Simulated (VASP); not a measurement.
# K (Im-3m) in VASP: a series of runs

The runs below take K through single point, relaxation of volume and atoms at fixed shape, with PBE.

All numbers are computed with VASP 6.6.1; they aren't measurements. Logs are shortened: lines on timing, memory, paths and dates and some standing lists are left out, and cuts for length are marked.

## 1. The cell of the first run

It takes space group Im-3m (No. 229, cubic). Conventional cell: a = 5.295 Å, b = 5.295 Å, c = 5.295 Å, α = 90.00°, β = 90.00°, γ = 90.00°.

## 2. Single point, PBE

INCAR

```
PREC = Accurate
ENCUT = 500
EDIFF = 1E-6
ISMEAR = -1
SIGMA = 0.1
LREAL = False
LASPH = True
NELM = 120
ALGO = Normal
ISIF = 2
LWAVE = False
LCHARG = False
GGA = PE
NBANDS = 10
GGA_COMPAT = False
```

KPOINTS

```
regular mesh
0
Gamma
  6 6 6
```

POSCAR

```
K
1.0
   -2.6475985358      2.6475985358      2.6475985358
    2.6475985358     -2.6475985358      2.6475985358
    2.6475985358      2.6475985358     -2.6475985358
K
1
Direct
    0.0000000000      0.0000000000      0.0000000000
```

Potentials or basis: VASP PAW PBE potentials, release 64 (K_sv).

The run is started by

```console
$ cat potpaw_PBE.64/K_sv/POTCAR > POTCAR
$ mpirun -np 1 vasp_std > vasp.out
```

OUTCAR:

```text
PREC = Accurate
   ENCUT = 500
   EDIFF = 1E-6
   ISMEAR = -1
   LREAL = False
   LASPH = True
   NELM = 120
   ISIF = 2
   GGA = PE

 ion  position               nearest neighbor table
   1  0.000  0.000  0.000-

  LATTYP: Found a body centered cubic cell.
 ALAT       =     5.2951970716

  Lattice vectors:

 A1 = (  -2.6475985358,   2.6475985358,   2.6475985358)
 A2 = (   2.6475985358,  -2.6475985358,   2.6475985358)
 A3 = (   2.6475985358,   2.6475985358,  -2.6475985358)

Analysis of symmetry for initial positions (statically):
=====================================================================
 Subroutine PRICEL returns:
 Original cell was already a primitive cell.

 Routine SETGRP: Setting up the symmetry group for a
 body centered cubic supercell.

 Subroutine GETGRP returns: Found 48 space group operations
 (whereof 48 operations were pure point group operations)
 out of a pool of 48 trial point group operations.

The static configuration has the point symmetry O_h .

Analysis of symmetry for dynamics (positions and initial velocities):
=====================================================================
 Subroutine PRICEL returns:
 Original cell was already a primitive cell.

 Routine SETGRP: Setting up the symmetry group for a
 body centered cubic supercell.

 Subroutine GETGRP returns: Found 48 space group operations
 (whereof 48 operations were pure point group operations)
 out of a pool of 48 trial point group operations.

The dynamic configuration has the point symmetry O_h .

 Subroutine INISYM returns: Found 48 space group operations
 (whereof 48 operations are pure point group operations),
 and found     1 'primitive' translations

----------------------------------------------------------------------------------------

                                     Primitive cell

  volume of cell :      74.2363

  direct lattice vectors                    reciprocal lattice vectors
    -2.647598536  2.647598536  2.647598536     0.000000000  0.188850384  0.188850384
     2.647598536 -2.647598536  2.647598536     0.188850384  0.000000000  0.188850384
     2.647598536  2.647598536 -2.647598536     0.188850384  0.188850384  0.000000000

  length of vectors
     4.585775182  4.585775182  4.585775182     0.267074774  0.267074774  0.267074774

  position of ions in fractional coordinates (direct lattice)
     0.000000000  0.000000000  0.000000000

  ion indices of the primitive-cell ions
   primitive index   ion index
                 1           1

----------------------------------------------------------------------------------------

 KPOINTS: regular mesh

Automatic generation of k-mesh.
 Grid dimensions read from file:
 generate k-points for:    6    6    6

 Generating k-lattice:

  Cartesian coordinates                     Fractional coordinates (reciprocal lattice)
     0.000000000  0.031475064  0.031475064     0.166666667  0.000000000  0.000000000
     0.031475064  0.000000000  0.031475064     0.000000000  0.166666667  0.000000000
     0.031475064  0.031475064  0.000000000     0.000000000  0.000000000  0.166666667

  Length of vectors
     0.044512462  0.044512462  0.044512462

  Shift w.r.t. Gamma in fractional coordinates (k-lattice)
     0.000000000  0.000000000  0.000000000

 Subroutine IBZKPT returns following result:
 ===========================================

 Found     16 irreducible k-points:

 Following reciprocal coordinates:
            Coordinates               Weight
  0.000000  0.000000  0.000000      1.000000
  0.166667  0.000000  0.000000     12.000000
  0.333333  0.000000  0.000000     12.000000
  0.500000  0.000000  0.000000      6.000000
  0.166667  0.166667  0.000000     24.000000
  0.333333  0.166667 -0.000000     48.000000
[... 8 lines left out ...]
  0.500000  0.500000  0.333333     12.000000
  0.500000  0.500000  0.500000      1.000000
   k-points           NKPTS =     16   k-points in BZ     NKDIM =     16   number of bands    NBANDS=     10
   number of dos      NEDOS =    301   number of ions     NIONS =      1
   total plane-waves  NPLWV =  46656
   dimension x,y,z NGX =    36 NGY =   36 NGZ =   36
   dimension x,y,z NGXF=    72 NGYF=   72 NGZF=   72
   ions per type =               1
   NGX,Y,Z   is equivalent  to a cutoff of  13.05, 13.05, 13.05 a.u.
   NGXF,Y,Z  is equivalent  to a cutoff of  26.10, 26.10, 26.10 a.u.
 SYSTEM =  unknown system
   PREC   = accura    normal or accurate (medium, high low for compatibility)
   ISTART =      0    job   : 0-new  1-cont  2-samecut
   ICHARG =      2    charge: 1-file 2-atom 10-const
   ISPIN  =      1    spin polarized calculation?
   LNONCOLLINEAR =      F non collinear calculations
   LSORBIT =      F    spin-orbit coupling
   LASPH  =      T    aspherical Exc in radial PAW
   ENCUT  =  500.0 eV  36.75 Ry    6.06 a.u.   8.36  8.36  8.36*2*pi/ulx,y,z
   NELM   =    120;   NELMIN=  2; NELMDL= -5     # of ELM steps
   EDIFF  = 0.1E-05   stopping-criterion for ELM
   LREAL  =      F    real-space projection
   EDIFFG = 0.1E-04   stopping-criterion for IOM
   NSW    =      0    number of steps for IOM
   IBRION =     -1    ionic relax: 0-MD 1-quasi-New 2-CG
   NFREE  =      0    steps in history (QN), initial steepest desc. (CG)
   ISIF   =      2    stress and relaxation
   ISYM   =      2    0-nonsym 1-usesym 2-fastsym
   POTIM  = 0.5000    time-step for ionic-motion
   TEBEG  =    0.0;   TEEND  =   0.0 temperature during run
   PSTRESS=    0.0 pullay stress
   NELECT =       9.0000    total number of electrons
   NUPDOWN=      -1.0000    fix difference up-down
   EMIN   =  10.00;   EMAX   =-10.00  energy-range for DOS
   EFERMI =   0.00;   METHOD = LEGACY
   ISMEAR =    -1;   SIGMA  =   0.10  broadening in eV -4-tet -1-fermi 0-gaus
   EFERMI_NEDOS =   21; number of points for ismear=-14 and -15
   IALGO  =     38    algorithm
   IMIX   =      4    mixing-type and parameters
     AMIX     =   0.40;   BMIX     =  1.00
     AMIX_MAG =   1.60;   BMIX_MAG =  1.00
  volume/ion in A,a.u.               =      74.24       500.97
  Fermi-wavevector in a.u.,A,eV,Ry     =   0.810246  1.531143  8.932204  0.656499
  Thomas-Fermi vector in A             =   1.919386
   LORBIT       =      0    0 simple, 1 ext, 2 COOP (PROOUT), +10 PAW based schemes
   GGA     = PE    functional components
   LHFCALC =     F    Hartree Fock is set to
   AEXX    =    0.0000 exact exchange contribution
   IVDW    =     0    specifies the selected vdW correction
   LEPSILON=     F    determine dielectric tensor
   LRPA    =     F    only Hartree local field effects (RPA)
 non-spin polarized calculation
  energy-cutoff  :      500.00
  volume of cell :       74.24
 maximum number of plane-waves:      1926
 NGX is ok and might be reduce to    36
   NGX = 17   NGY = 17   NGZ = 17

 number of electron       9.0000002 magnetization

 Free energy of the ion-electron system (eV)
  ---------------------------------------------------
  ext. energy  EPLUGINS =         0.00000000
  ---------------------------------------------------
  free energy    TOTEN  =        -1.05219161 eV

  energy without entropy =       -1.01685864  energy(sigma->0) =       -1.03452513

 E-fermi :  -0.1306     XC(G=0):  -5.6287

 val. band max:       -0.3832294799   @ k =   0.1667   0.1667   0.1667
 cond. band min:      -0.1069485680   @ k =   0.3333   0.1667  -0.0000
 fundamental gap:      0.2762809119
 Fermi energy:        -0.1306364512

 k-point     1 :       0.0000    0.0000    0.0000
  band No.  band energies     occupation
      1     -32.2766      2.00000
      2     -15.7267      2.00000
      3     -15.7267      2.00000
      4     -15.7267      2.00000
      5      -2.2831      2.00000
      6       4.1451      0.00000
      7       4.1451      0.00000
      8       4.1451      0.00000
      9       5.0494      0.00000
     10       5.0494      0.00000

 k-point     2 :       0.1667    0.0000    0.0000
  band No.  band energies     occupation
      1     -32.2756      2.00000
      2     -15.7432      2.00000
      3     -15.7322      2.00000
      4     -15.7267      2.00000
      5      -1.9439      2.00000
      6       3.5137      0.00000
      7       3.7682      0.00000
      8       4.4146      0.00000
      9       4.8055      0.00000
     10       4.9899      0.00000

 k-point     3 :       0.3333    0.0000    0.0000
  band No.  band energies     occupation
      1     -32.2736      2.00000
      2     -15.7758      2.00000
      3     -15.7433      2.00000
      4     -15.7266      2.00000
      5      -0.9856      1.99961
      6       2.0103      0.00000
      7       3.2326      0.00000
      8       4.8850      0.00000
      9       5.1034      0.00000
     10       5.1914      0.00000

 k-point     4 :       0.5000    0.0000    0.0000
  band No.  band energies     occupation
      1     -32.2726      2.00000
      2     -15.7919      2.00000
      3     -15.7488      2.00000
      4     -15.7266      2.00000
      5       0.3067      0.02491
      6       0.5437      0.00235
      7       3.0220      0.00000
      8       4.7056      0.00000
      9       5.5739      0.00000
     10       5.7659      0.00000
[... 118 lines left out ...]
 k-point    14 :      -0.3333    0.3333    0.3333
  band No.  band energies     occupation
      1     -32.2711      2.00000
      2     -15.7697      2.00000
      3     -15.7616      2.00000
      4     -15.7616      2.00000
      5       0.1523      0.11151
      6       2.0732      0.00000
      7       3.2682      0.00000
      8       3.2682      0.00000
      9       3.8829      0.00000
     10       5.5315      0.00000

 k-point    15 :       0.5000    0.5000    0.3333
  band No.  band energies     occupation
      1     -32.2703      2.00000
      2     -15.7785      2.00000
      3     -15.7677      2.00000
      4     -15.7622      2.00000
      5       1.1493      0.00001
      6       1.3714      0.00000
      7       2.8600      0.00000
      8       3.2449      0.00000
      9       4.0219      0.00000
     10       5.9669      0.00000

 k-point    16 :       0.5000    0.5000    0.5000
  band No.  band energies     occupation
      1     -32.2695      2.00000
      2     -15.7740      2.00000
      3     -15.7740      2.00000
      4     -15.7740      2.00000
      5       1.5380      0.00000
      6       1.5380      0.00000
      7       3.3130      0.00000
      8       3.3130      0.00000
      9       3.3131      0.00000
     10       5.3195      0.00000

------------------------ aborting loop because EDIFF is reached ----------------------------------------

  FORCE on cell =-STRESS in cart. coord.  units (eV):
  Direction    XX          YY          ZZ          XY          YZ          ZX
  --------------------------------------------------------------------------------------
  -------------------------------------------------------------------------------------
  Total       -0.0010049     -0.0010049     -0.0010049      0.0000000     -0.0000000     -0.0000000
  in kB       -0.0216873     -0.0216873     -0.0216873      0.0000000     -0.0000000     -0.0000000
  external PRESSURE =      -0.0216873 kB  Pullay stress =       0.0000000 kB

 VOLUME and BASIS-vectors are now :
 -----------------------------------------------------------------------------
  energy-cutoff  :      500.00
  volume of cell :       74.24
      direct lattice vectors                 reciprocal lattice vectors
    -2.647598536  2.647598536  2.647598536     0.000000000  0.188850384  0.188850384
     2.647598536 -2.647598536  2.647598536     0.188850384  0.000000000  0.188850384
     2.647598536  2.647598536 -2.647598536     0.188850384  0.188850384  0.000000000

 POSITION                                       TOTAL-FORCE (eV/Angst)
 -----------------------------------------------------------------------------------
      0.00000      0.00000      0.00000         0.000000      0.000000      0.000000
 -----------------------------------------------------------------------------------
    total drift:                               -0.000000      0.000000      0.000000

  FREE ENERGIE OF THE ION-ELECTRON SYSTEM (eV)
  ---------------------------------------------------
  free  energy   TOTEN  =        -1.0521916147 eV

  energy  without entropy=       -1.0168586425  energy(sigma->0) =       -1.03452513
```

Wall time 8 s (1 thread of Intel Xeon Platinum 8259CL at 2.50GHz (Skylake/Cascade Lake), shared host); peak memory 0.19 GiB.

What came out:

```
Free energy            : -1.0522 eV
Pressure               : 0.0 GPa
Band gap on the k mesh : zero (an odd number of electrons rules out a gap without spin polarisation)
```

## 3. Relaxation of volume and atoms at fixed shape, PBE

This run uses another cell than the first one, of 71.32 Å³/atom.

INCAR

```
SYSTEM = K
PREC = Accurate ; ENCUT = 500
EDIFF = 1E-7 ; ISMEAR = -1
SIGMA = 0.1 ; LREAL = .False.
LASPH = .True. ; NELM = 120
ALGO = Normal ; ISIF = 8
LWAVE = .False. ; LCHARG = .False.
GGA = PE ; IBRION = 2
NSW = 80 ; EDIFFG = -0.02
GGA_COMPAT = .False. ; NELMIN = 4
```

KPOINTS

```
Automatic mesh
0
Gamma
  6 6 6
  0 0 0
```

POSCAR

```
K
1.0
   -2.6125000000      2.6125000000      2.6125000000
    2.6125000000     -2.6125000000      2.6125000000
    2.6125000000      2.6125000000     -2.6125000000
K
1
Direct
    0.0000000000      0.0000000000      0.0000000000
```

Potentials or basis: VASP PAW PBE potentials, release 64 (K_sv).

The run is started by

```console
$ cat potpaw_PBE.64/K_sv/POTCAR > POTCAR
$ mpirun -np 1 vasp_std > vasp.out
```

OUTCAR:

```text
SYSTEM = K
   PREC = Accurate
   ENCUT = 500
   EDIFF = 1E-7
   ISMEAR = -1
   LREAL = .False.
   LASPH = .True.
   NELM = 120
   ISIF = 8
   GGA = PE
   IBRION = 2
   NSW = 80
   EDIFFG = -0.02
   NELMIN = 4

 ion  position               nearest neighbor table
   1  0.000  0.000  0.000-

  LATTYP: Found a body centered cubic cell.
 ALAT       =     5.2250000000

  Lattice vectors:

 A1 = (  -2.6125000000,   2.6125000000,   2.6125000000)
 A2 = (   2.6125000000,  -2.6125000000,   2.6125000000)
 A3 = (   2.6125000000,   2.6125000000,  -2.6125000000)

Analysis of symmetry for initial positions (statically):
=====================================================================
 Subroutine PRICEL returns:
 Original cell was already a primitive cell.

 Routine SETGRP: Setting up the symmetry group for a
 body centered cubic supercell.

 Subroutine GETGRP returns: Found 48 space group operations
 (whereof 48 operations were pure point group operations)
 out of a pool of 48 trial point group operations.

[... 136 lines left out ...]
  energy-cutoff  :      500.00
  volume of cell :       71.32
 maximum number of plane-waves:      1865
 NGX is ok and might be reduce to    36
   NGX = 17   NGY = 17   NGZ = 17

--------------------------------------- Ionic step        1  -------------------------------------------

 number of electron       9.0000000 magnetization

 Free energy of the ion-electron system (eV)
  ---------------------------------------------------
  ext. energy  EPLUGINS =         0.00000000
  ---------------------------------------------------
  free energy    TOTEN  =        -1.05064384 eV

  energy without entropy =       -1.01549242  energy(sigma->0) =       -1.03306813

------------------------ aborting loop because EDIFF is reached ----------------------------------------

  FORCE on cell =-STRESS in cart. coord.  units (eV):
  Direction    XX          YY          ZZ          XY          YZ          ZX
  --------------------------------------------------------------------------------------
  -------------------------------------------------------------------------------------
  Total        0.0659691      0.0659691      0.0659691     -0.0000000     -0.0000000      0.0000000
  in kB        1.4819117      1.4819117      1.4819117     -0.0000000     -0.0000000      0.0000000
  external PRESSURE =       1.4819117 kB  Pullay stress =       0.0000000 kB
[... 57 lines left out ...]
--------------------------------------- Ionic step        3  -------------------------------------------

 number of electron       9.0000001 magnetization

 Free energy of the ion-electron system (eV)
  ---------------------------------------------------
  ext. energy  EPLUGINS =         0.00000000
  ---------------------------------------------------
  free energy    TOTEN  =        -1.05190707 eV

  energy without entropy =       -1.01660144  energy(sigma->0) =       -1.03425425

 E-fermi :  -0.1181     XC(G=0):  -5.6423

 val. band max:       -0.3713141679   @ k =   0.1667   0.1667   0.1667
 cond. band min:      -0.0943705425   @ k =   0.3333   0.1667   0.0000
 fundamental gap:      0.2769436254
 Fermi energy:        -0.1180839048

 k-point     1 :       0.0000    0.0000    0.0000
  band No.  band energies     occupation
      1     -32.2606      2.00000
      2     -15.7103      2.00000
      3     -15.7103      2.00000
      4     -15.7103      2.00000
      5      -2.2787      2.00000
      6       4.1634      0.00000
      7       4.1634      0.00000
      8       4.1634      0.00000
[... 191 lines left out ...]
  FREE ENERGIE OF THE ION-ELECTRON SYSTEM (eV)
  ---------------------------------------------------
  free  energy   TOTEN  =        -1.0519070721 eV

  energy  without entropy=       -1.0166014375  energy(sigma->0) =       -1.03425425

 reached required accuracy - stopping structural energy minimisation
```

CONTCAR:

```text
K
   1.00000000000000
    -2.6425730832643826    2.6425730832643826    2.6425730832643826
     2.6425730832643826   -2.6425730832643826    2.6425730832643826
     2.6425730832643826    2.6425730832643826   -2.6425730832643826
  K
     1
Direct
     0.0000000000000000    0.0000000000000000    0.0000000000000000

  0.00000000E+00  0.00000000E+00  0.00000000E+00
```

Run time: 22 s. Hardware: 1 thread of Intel Xeon Platinum 8259CL at 2.50GHz (Skylake/Cascade Lake), shared host; peak memory 0.2 GiB.

Results:

```
Free energy                           : -1.0519 eV
Relaxed volume                        : 73.81 Å³/atom
Relaxed cell                          : a = 4.577 Å, b = 4.577 Å, c = 4.577 Å, α = 109.47°, β = 109.47°, γ = 109.47°
Space group after relaxing (to 0.1 Å) : Im-3m (No. 229)
Energy gained by relaxing             : 1.3 meV/atom
Ionic steps                           : 3
Pressure after relaxing               : 0.0 GPa
Band gap on the k mesh                : zero (an odd number of electrons rules out a gap without spin polarisation)
```

The path:
```tsv
step	energy change (eV)	largest force (eV/Å)	pressure (GPa)	volume (Å³)
1	0.0000	0.0000	0.15	71.32
2	-0.0006	0.0000	0.11	72.01
3	-0.0013	0.0000	0.02	73.81
```

Final structure:
```
K
1.0
    -2.64257    2.64257    2.64257
     2.64257   -2.64257    2.64257
     2.64257    2.64257   -2.64257
K
1
Cartesian
  0.0000 0.0000 0.0000
```

PBE usually gives volumes a little too large and moduli too small. Zero-point motion and thermal expansion aren't in these numbers.

The gap in the log of VASP goes by the Fermi energy; the results here count the filled bands.